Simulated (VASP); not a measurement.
# B (P6_3/mmc) in VASP: single point with revPBE+D3(BJ)

Aim: the single point of B with revPBE+D3(BJ).

All numbers are computed with VASP 6.6.1; they aren't measurements. Logs are shortened: lines on timing, memory, paths and dates and some standing lists are left out, and cuts for length are marked.

### Step 1. The cell of the first run

It takes space group P6_3/mmc (No. 194, hexagonal). The conventional cell has a = 1.706 Å, b = 1.706 Å, c = 6.730 Å, α = 90.00°, β = 90.00°, γ = 120.00°. Within 2.3 Å of B (site symmetry -6m2) lie 6 B at 1.71 Å.

This isn't the form of B at room conditions, which is rhombohedral.

### Step 2. Single point, revPBE+D3(BJ)

The input, INCAR:

```
ALGO = Normal
EDIFF = 1E-6
ENCUT = 500
GGA = RE
GGA_COMPAT = False
ISIF = 2
ISMEAR = 0
IVDW = 12
LASPH = True
LCHARG = False
LREAL = False
LWAVE = False
NBANDS = 10
NELM = 120
PREC = Accurate
SIGMA = 0.1
```

The input, KPOINTS:

```
k-points
0
Gamma
  40 40 9
```

The input, POSCAR:

```
B
1.0
    1.7058819172      0.0000000000      0.0000000000
   -0.8529409586      1.4773370761      0.0000000000
    0.0000000000      0.0000000000      6.7301999605
B
2
Direct
    0.6666666667      0.3333333333      0.7500000000
    0.3333333333      0.6666666667      0.2500000000
```

Potentials or basis: VASP PAW PBE potentials, release 64 (B).

Run with:

```console
$ cat potpaw_PBE.64/B/POTCAR > POTCAR
$ mpirun -np 1 vasp_std > vasp.out
```

OUTCAR:

```text
EDIFF = 1E-6
   ENCUT = 500
   GGA = RE
   ISIF = 2
   ISMEAR = 0
   IVDW = 12
   LASPH = True
   LREAL = False
   NELM = 120
   PREC = Accurate
 IVDW          = 12

 ion  position               nearest neighbor table
   1  0.667  0.333  0.750-
   2  0.333  0.667  0.250-

  LATTYP: Found a hexagonal cell.
 ALAT       =     1.7058819172
 C/A-ratio  =     3.9452906398

  Lattice vectors:

 A1 = (   1.7058819172,   0.0000000000,   0.0000000000)
 A2 = (  -0.8529409586,   1.4773370761,   0.0000000000)
 A3 = (   0.0000000000,   0.0000000000,   6.7301999605)

Analysis of symmetry for initial positions (statically):
=====================================================================
 Subroutine PRICEL returns:
 Original cell was already a primitive cell.

 Routine SETGRP: Setting up the symmetry group for a
 hexagonal supercell.

 Subroutine GETGRP returns: Found 24 space group operations
 (whereof 12 operations were pure point group operations)
 out of a pool of 24 trial point group operations.

The static configuration has the point symmetry D_3d.
 The point group associated with its full space group is D_6h.

Analysis of symmetry for dynamics (positions and initial velocities):
=====================================================================
 Subroutine PRICEL returns:
 Original cell was already a primitive cell.

 Routine SETGRP: Setting up the symmetry group for a
 hexagonal supercell.

 Subroutine GETGRP returns: Found 24 space group operations
 (whereof 12 operations were pure point group operations)
 out of a pool of 24 trial point group operations.

The dynamic configuration has the point symmetry D_3d.
 The point group associated with its full space group is D_6h.

 Subroutine INISYM returns: Found 24 space group operations
 (whereof 12 operations are pure point group operations),
 and found     1 'primitive' translations

----------------------------------------------------------------------------------------

                                     Primitive cell

  volume of cell :      16.9612

  direct lattice vectors                    reciprocal lattice vectors
     1.705881917  0.000000000  0.000000000     0.586207046  0.338446796  0.000000000
    -0.852940959  1.477337076  0.000000000     0.000000000  0.676893592  0.000000000
     0.000000000  0.000000000  6.730199961     0.000000000  0.000000000  0.148583995

  length of vectors
[... 81 lines left out ...]
   NELM   =    120;   NELMIN=  2; NELMDL= -5     # of ELM steps
   EDIFF  = 0.1E-05   stopping-criterion for ELM
   LREAL  =      F    real-space projection
[... 7 lines left out ...]
   TEBEG  =    0.0;   TEEND  =   0.0 temperature during run
   PSTRESS=    0.0 pullay stress
   NELECT =       6.0000    total number of electrons
   NUPDOWN=      -1.0000    fix difference up-down
   EMIN   =  10.00;   EMAX   =-10.00  energy-range for DOS
   EFERMI =   0.00;   METHOD = LEGACY
   ISMEAR =     0;   SIGMA  =   0.10  broadening in eV -4-tet -1-fermi 0-gaus
   EFERMI_NEDOS =   21; number of points for ismear=-14 and -15
   IALGO  =     38    algorithm
   IMIX   =      4    mixing-type and parameters
     AMIX     =   0.40;   BMIX     =  1.00
     AMIX_MAG =   1.60;   BMIX_MAG =  1.00
  volume/ion in A,a.u.               =       8.48        57.23
  Fermi-wavevector in a.u.,A,eV,Ry     =   1.157817  2.187956 18.239141  1.340539
  Thomas-Fermi vector in A             =   2.294424
   LORBIT       =      0    0 simple, 1 ext, 2 COOP (PROOUT), +10 PAW based schemes
   GGA     = RE    functional components
   LHFCALC =     F    Hartree Fock is set to
   AEXX    =    0.0000 exact exchange contribution
   IVDW    =    12    specifies the selected vdW correction
   LEPSILON=     F    determine dielectric tensor
   LRPA    =     F    only Hartree local field effects (RPA)
 non-spin polarized calculation
 Gauss-broadening in eV      SIGMA  =   0.10
  energy-cutoff  :      500.00
  volume of cell :       16.96
 maximum number of plane-waves:       449
   NGX =  7   NGY =  7   NGZ = 25

 number of electron       6.0000000 magnetization

 Free energy of the ion-electron system (eV)
  ---------------------------------------------------
  ext. energy  EPLUGINS =         0.00000000
  ---------------------------------------------------
  free energy    TOTEN  =       -11.47782204 eV

  energy without entropy =      -11.47453118  energy(sigma->0) =      -11.47617661

 E-fermi :   6.1348     XC(G=0): -10.5439

 val. band max:        6.1338710556   @ k =   0.3250   0.2500   0.2222
 cond. band min:       6.1364224408   @ k =   0.3250  -0.0000   0.2222
 fundamental gap:      0.0025513852
 Fermi energy:         6.1348428071

 k-point     1 :       0.0000    0.0000    0.0000
  band No.  band energies     occupation
      1     -11.3463      2.00000
      2     -10.7891      2.00000
      3      -2.9559      2.00000
      4      -0.1796      2.00000
      5       9.0615      0.00000
      6      17.3749      0.00000
      7      22.7780      0.00000
      8      31.0278      0.00000
      9      31.0282      0.00000
     10      31.0380      0.00000
[... 287 lines left out ...]
 k-point    24 :       0.0750    0.0250    0.0000
  band No.  band energies     occupation
      1     -10.9652      2.00000
      2     -10.4254      2.00000
      3      -2.4140      2.00000
      4       0.3508      2.00000
      5       9.4989      0.00000
      6      17.8816      0.00000
      7      22.7465      0.00000
      8      29.3066      0.00000
      9      29.7537      0.00000
     10      29.8265      0.00000

 [... further k-points ...]

------------------------ aborting loop because EDIFF is reached ----------------------------------------

 Edisp (eV)   -0.69297

 E8    (eV) :    -0.4274

  FORCE on cell =-STRESS in cart. coord.  units (eV):
  Direction    XX          YY          ZZ          XY          YZ          ZX
  --------------------------------------------------------------------------------------
  -------------------------------------------------------------------------------------
  Total      -0.09984    -0.09984    -0.31272     0.00000    -0.00000     0.00000
  in kB      -9.43071    -9.43071   -29.54018     0.00000    -0.00000     0.00000
  external pressure =      -16.13 kB  Pullay stress =        0.00 kB

 VOLUME and BASIS-vectors are now :
 -----------------------------------------------------------------------------
  energy-cutoff  :      500.00
  volume of cell :       16.96
      direct lattice vectors                 reciprocal lattice vectors
     1.705881917  0.000000000  0.000000000     0.586207046  0.338446796  0.000000000
    -0.852940959  1.477337076  0.000000000     0.000000000  0.676893592  0.000000000
     0.000000000  0.000000000  6.730199961     0.000000000  0.000000000  0.148583995

 POSITION                                       TOTAL-FORCE (eV/Angst)
 -----------------------------------------------------------------------------------
      0.85294      0.49245      5.04765        -0.000000      0.000000      0.000000
     -0.00000      0.98489      1.68255         0.000000     -0.000000      0.000000
 -----------------------------------------------------------------------------------
    total drift:                               -0.000000      0.000000     -0.000000

  FREE ENERGIE OF THE ION-ELECTRON SYSTEM (eV)
  ---------------------------------------------------
  free  energy   TOTEN  =       -12.1707940042 eV

  energy  without entropy=      -12.1675031493  energy(sigma->0) =      -12.16914858
```

OSZICAR:

```text
N       E                     dE             d eps       ncg     rms          rms(c)
DAV:   1     0.439311311880E+01    0.43931E+01   -0.31573E+03 15944   0.510E+02
DAV:   2    -0.120008492485E+02   -0.16394E+02   -0.15567E+02 20564   0.105E+02
DAV:   3    -0.122905711174E+02   -0.28972E+00   -0.28273E+00 19370   0.102E+01
DAV:   4    -0.122910627538E+02   -0.49164E-03   -0.49161E-03 17638   0.454E-01
DAV:   5    -0.122910632790E+02   -0.52517E-06   -0.52547E-06 18008   0.149E-02    0.458E+00
DAV:   6    -0.116778605781E+02    0.61320E+00   -0.44454E-01 15956   0.314E+00    0.262E+00
DAV:   7    -0.114788267288E+02    0.19903E+00   -0.55669E-01 16338   0.344E+00    0.473E-01
DAV:   8    -0.114844503157E+02   -0.56236E-02   -0.49075E-02 16212   0.110E+00    0.338E-01
DAV:   9    -0.114777832701E+02    0.66670E-02   -0.12946E-02 16470   0.533E-01    0.259E-02
DAV:  10    -0.114778129979E+02   -0.29728E-04   -0.16075E-04 18010   0.847E-02    0.923E-03
DAV:  11    -0.114778218142E+02   -0.88164E-05   -0.17206E-05 17022   0.241E-02    0.172E-03
DAV:  12    -0.114778220352E+02   -0.22098E-06   -0.12412E-07 10428   0.205E-03
   1 F= -.12170794E+02 E0= -.12169149E+02  d E =-.329085E-02
```

It took 57 s on 1 thread of AMD EPYC 7R43 (Zen 3), shared host; peak memory 0.18 GiB.

Results:

```
Free energy                : -12.1708 eV
Pressure                   : -1.6 GPa
Band gap on the k mesh     : zero (bands 3 and 4 overlap by 10.92 eV)
Dispersion energy per atom : -0.346 eV
```

Levels at points of the mesh, in eV from the Fermi level:
| k point | band 1 | band 2 | band 3 | band 4 | band 5 | band 6 | band 7 | band 8 |
| --- | --- | --- | --- | --- | --- | --- | --- | --- |
| (0.00, 0.00, 0.00) | -17.48 | -16.92 | -9.09 | -6.31 | 2.93 | 11.24 | 16.64 | 24.89 |
| (0.50, 0.00, 0.00) | -8.92 | -8.84 | 1.00 | 1.36 | 5.16 | 5.95 | 11.90 | 13.95 |

Caveat: the PAW data sets were made with another functional, which shifts forces and pressure a little.
